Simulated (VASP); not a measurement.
# HfN (Fm-3m) in VASP: further runs

The runs below take HfN through single point, relaxation of cell and atoms, with LDA.

All numbers are computed with VASP 6.6.1; they aren't measurements. Logs are shortened: lines on timing, memory, paths and dates and some standing lists are left out, and cuts for length are marked.

## 1. The cell of the first run

Symmetry: Fm-3m, No. 225, cubic system. Conventional cell: a = 4.468 Å, b = 4.468 Å, c = 4.468 Å, α = 90.00°, β = 90.00°, γ = 90.00°. Within 3.0 Å of Hf (site symmetry m-3m) lie 6 N at 2.23 Å. N (site symmetry m-3m) has 6 Hf at 2.23 Å within 3.0 Å.

## 2. Single point, LDA

File INCAR:

```
SYSTEM = HfN
PREC = Accurate
ENCUT = 520
EDIFF = 1E-6
ISMEAR = 0
SIGMA = 0.2
LREAL = .False.
LASPH = .True.
NELM = 100
ALGO = Normal
ISIF = 2
LWAVE = .False.
LCHARG = .False.
GGA = CA
NBANDS = 14
```

File KPOINTS:

```
Automatic mesh
0
Gamma
  16 16 16
  0 0 0
```

File POSCAR:

```
HfN
1.0
    0.0000000000      2.2340743729      2.2340743729
    2.2340743729      0.0000000000      2.2340743729
    2.2340743729      2.2340743729      0.0000000000
Hf N
1 1
Direct
    0.0000000000      0.0000000000      0.0000000000
    0.5000000000      0.5000000000      0.5000000000
```

Potentials or basis: VASP PAW LDA potentials, release 64 (Hf_pv, N).

The run is started by

```bash
> cat potpaw_LDA.64/Hf_pv/POTCAR potpaw_LDA.64/N/POTCAR > POTCAR
> mpirun -np 1 vasp_std > vasp.out
```

OUTCAR:

```text
SYSTEM = HfN
   PREC = Accurate
   ENCUT = 520
   EDIFF = 1E-6
   ISMEAR = 0
   LREAL = .False.
   LASPH = .True.
   NELM = 100
   ISIF = 2
   GGA = CA

 ion  position               nearest neighbor table
   1  0.000  0.000  0.000-   2 2.23   2 2.23   2 2.23   2 2.23   2 2.23   2 2.23
   2  0.500  0.500  0.500-   1 2.23   1 2.23   1 2.23   1 2.23   1 2.23   1 2.23

  LATTYP: Found a face centered cubic cell.
 ALAT       =     4.4681487458

  Lattice vectors:

 A1 = (   0.0000000000,   2.2340743729,   2.2340743729)
 A2 = (   2.2340743729,   0.0000000000,   2.2340743729)
 A3 = (   2.2340743729,   2.2340743729,   0.0000000000)

Analysis of symmetry for initial positions (statically):
=====================================================================
 Subroutine PRICEL returns:
 Original cell was already a primitive cell.

 Routine SETGRP: Setting up the symmetry group for a
 face centered cubic supercell.

 Subroutine GETGRP returns: Found 48 space group operations
 (whereof 48 operations were pure point group operations)
 out of a pool of 48 trial point group operations.

The static configuration has the point symmetry O_h .

Analysis of symmetry for dynamics (positions and initial velocities):
=====================================================================
 Subroutine PRICEL returns:
 Original cell was already a primitive cell.

 Routine SETGRP: Setting up the symmetry group for a
 face centered cubic supercell.

 Subroutine GETGRP returns: Found 48 space group operations
 (whereof 48 operations were pure point group operations)
 out of a pool of 48 trial point group operations.

The dynamic configuration has the point symmetry O_h .

 Subroutine INISYM returns: Found 48 space group operations
 (whereof 48 operations are pure point group operations),
 and found     1 'primitive' translations

----------------------------------------------------------------------------------------

                                     Primitive cell

  volume of cell :      22.3009

  direct lattice vectors                    reciprocal lattice vectors
     0.000000000  2.234074373  2.234074373    -0.223806336  0.223806336  0.223806336
     2.234074373  0.000000000  2.234074373     0.223806336 -0.223806336  0.223806336
     2.234074373  2.234074373  0.000000000     0.223806336  0.223806336 -0.223806336

  length of vectors
     3.159458278  3.159458278  3.159458278     0.387643945  0.387643945  0.387643945

  position of ions in fractional coordinates (direct lattice)
     0.000000000  0.000000000  0.000000000
     0.500000000  0.500000000  0.500000000

  ion indices of the primitive-cell ions
   primitive index   ion index
                 1           1
                 2           2

----------------------------------------------------------------------------------------
[... 87 lines left out ...]
   IALGO  =     38    algorithm
   IMIX   =      4    mixing-type and parameters
     AMIX     =   0.40;   BMIX     =  1.00
     AMIX_MAG =   1.60;   BMIX_MAG =  1.00
  volume/ion in A,a.u.               =      11.15        75.25
  Fermi-wavevector in a.u.,A,eV,Ry     =   1.434380  2.710586 27.993261  2.057447
  Thomas-Fermi vector in A             =   2.553795
   LORBIT       =      0    0 simple, 1 ext, 2 COOP (PROOUT), +10 PAW based schemes
   GGA     = CA    functional components
   LHFCALC =     F    Hartree Fock is set to
   AEXX    =    0.0000 exact exchange contribution
   IVDW    =     0    specifies the selected vdW correction
   LEPSILON=     F    determine dielectric tensor
   LRPA    =     F    only Hartree local field effects (RPA)
 non-spin polarized calculation
 Gauss-broadening in eV      SIGMA  =   0.20
  energy-cutoff  :      520.00
  volume of cell :       22.30
 maximum number of plane-waves:       620
   NGX = 11   NGY = 11   NGZ = 11

 number of electron      14.9999999 magnetization

 Free energy of the ion-electron system (eV)
  ---------------------------------------------------
  ext. energy  EPLUGINS =         0.00000000
  ---------------------------------------------------
  free energy    TOTEN  =       -23.87647957 eV

  energy without entropy =      -23.86536637  energy(sigma->0) =      -23.87092297

 E-fermi :   8.5007     XC(G=0): -13.1521

 val. band max:        8.4917465145   @ k =  -0.1250   0.0625   0.0000
 cond. band min:       8.5046559593   @ k =   0.3750   0.1250   0.0000
 fundamental gap:      0.0129094447
 Fermi energy:         8.5006817265

 k-point     1 :       0.0000    0.0000    0.0000
  band No.  band energies     occupation
      1     -22.3061      2.00000
      2     -22.3061      2.00000
      3     -22.3061      2.00000
      4      -8.9286      2.00000
      5       5.5124      2.00000
      6       5.5124      2.00000
      7       5.5124      2.00000
      8       8.0889      1.99641
      9       8.0889      1.99641
     10       8.0889      1.99641
     11      10.4894      0.00000
     12      10.4894      0.00000
     13      10.8167      0.00000
     14      18.2283      0.00000
[... 377 lines left out ...]
      1     -22.4186      2.00000
      2     -22.3340      2.00000
      3     -22.3080      2.00000
      4      -8.6687      2.00000
      5       4.4739      2.00000
      6       4.7979      2.00000
      7       5.1366      2.00000
      8       8.2695      1.89784
      9       8.2798      1.88171
     10       8.7421      0.08779
     11      10.7432      0.00000
     12      11.5925      0.00000
     13      11.6995      0.00000
     14      19.0540      0.00000

 [... further k-points ...]

------------------------ aborting loop because EDIFF is reached ----------------------------------------

  FORCE on cell =-STRESS in cart. coord.  units (eV):
  Direction    XX          YY          ZZ          XY          YZ          ZX
  --------------------------------------------------------------------------------------
  -------------------------------------------------------------------------------------
  Total       -0.1703745     -0.1703745     -0.1703745      0.0000000      0.0000000      0.0000000
  in kB      -12.2403035    -12.2403035    -12.2403035      0.0000000      0.0000000      0.0000000
  external PRESSURE =     -12.2403035 kB  Pullay stress =       0.0000000 kB

 VOLUME and BASIS-vectors are now :
 -----------------------------------------------------------------------------
  energy-cutoff  :      520.00
  volume of cell :       22.30
      direct lattice vectors                 reciprocal lattice vectors
     0.000000000  2.234074373  2.234074373    -0.223806336  0.223806336  0.223806336
     2.234074373  0.000000000  2.234074373     0.223806336 -0.223806336  0.223806336
     2.234074373  2.234074373  0.000000000     0.223806336  0.223806336 -0.223806336

 POSITION                                       TOTAL-FORCE (eV/Angst)
 -----------------------------------------------------------------------------------
      0.00000      0.00000      0.00000        -0.000000     -0.000000     -0.000000
      2.23407      2.23407      2.23407         0.000000      0.000000      0.000000
 -----------------------------------------------------------------------------------
    total drift:                                0.000000     -0.000000     -0.000000

  FREE ENERGIE OF THE ION-ELECTRON SYSTEM (eV)
  ---------------------------------------------------
  free  energy   TOTEN  =       -23.8764795698 eV

  energy  without entropy=      -23.8653663663  energy(sigma->0) =      -23.87092297
```

Wall time 11 s (1 thread of Intel Xeon 6975P-C (Granite Rapids), shared host); peak memory 0.16 GiB.

Results:

```yaml
Free_energy: -23.8765 eV
Pressure: -1.2 GPa
Band_gap_on_the_k_mesh: zero (an odd number of electrons rules out a gap without spin polarisation)
```

Caveat: spin-orbit coupling is left out, which moves the levels of the heavy elements; an odd number of electrons without spin polarisation forces a metal; a magnetic or distorted state may lie lower.

## 3. Relaxation of cell and atoms, LDA

This run uses another cell than the first one, of 11.62 Å³/atom.

File INCAR:

```
SYSTEM = HfN
  PREC = Accurate
  ENCUT = 600
  EDIFF = 1E-7
  ISMEAR = 0
  SIGMA = 0.2
  LREAL = .False.
  LASPH = .True.
  NELM = 80
  ALGO = Normal
  ISIF = 3
  LWAVE = .False.
  LCHARG = .False.
  GGA = CA
  IBRION = 2
  NSW = 80
  EDIFFG = -0.005
```

File KPOINTS:

```
regular mesh
0
Gamma
  16 16 16
  0 0 0
```

File POSCAR:

```
HfN
1.0
    0.0000000000      2.2650000000      2.2650000000
    2.2650000000      0.0000000000      2.2650000000
    2.2650000000      2.2650000000      0.0000000000
Hf N
1 1
Direct
    0.0000000000      0.0000000000      0.0000000000
    0.5000000000      0.5000000000      0.5000000000
```

Potentials or basis: VASP PAW LDA potentials, release 64 (Hf_pv, N).

The run is started by

```bash
> cat potpaw_LDA.64/Hf_pv/POTCAR potpaw_LDA.64/N/POTCAR > POTCAR
> mpirun -np 1 vasp_std > vasp.out
```

Wall time 56 s (1 thread of Intel Xeon 6975P-C (Granite Rapids), shared host); peak memory 0.19 GiB.

It converged, with:

| Item | Value |
| --- | --- |
| Free energy | -23.8785 eV |
| Relaxed volume | 11.10 Å³/atom |
| Relaxed cell | a = 3.155 Å, b = 3.155 Å, c = 3.155 Å, α = 60.00°, β = 60.00°, γ = 60.00° |
| Space group after relaxing (to 0.1 Å) | Fm-3m (No. 225) |
| Energy gained by relaxing | 21.3 meV/atom |
| Ionic steps | 4 |
| Pressure after relaxing | 0.0 GPa |
| Band gap on the k mesh | zero (an odd number of electrons rules out a gap without spin polarisation) |

Step by step:
| step | energy change (eV) | largest force (eV/Å) | pressure (GPa) | volume (Å³) |
| --- | --- | --- | --- | --- |
| 1 | 0.0000 | 0.0000 | -12.70 | 23.24 |
| 2 | 0.1466 | 0.0000 | 34.08 | 20.28 |
| 3 | -0.0426 | 0.0000 | -0.43 | 22.24 |
| 4 | -0.0426 | 0.0000 | -0.04 | 22.21 |

Final structure:
```
CELL_PARAMETERS angstrom
0.00000 2.23101 2.23101
2.23101 0.00000 2.23101
2.23101 2.23101 0.00000
ATOMIC_POSITIONS crystal
Hf 0.00000 0.00000 0.00000
N 0.50000 0.50000 0.50000
```

Levels at points of the mesh, in eV from the Fermi level:
```tsv
k point	band 4	band 5	band 6	band 7	band 8	band 9	band 10	band 11
(0.00, 0.00, 0.00)	-17.45	-2.99	-2.99	-2.99	-0.41	-0.41	-0.41	2.00
(0.50, 0.00, 0.00)	-14.41	-9.06	-6.35	-6.35	3.45	3.86	3.86	4.76
(0.50, 0.50, 0.00)	-16.33	-5.28	-4.00	-3.62	-3.62	4.25	5.79	5.79
```

Caveat: spin-orbit coupling is left out, which moves the levels of the heavy elements; an odd number of electrons without spin polarisation forces a metal; a magnetic or distorted state may lie lower.
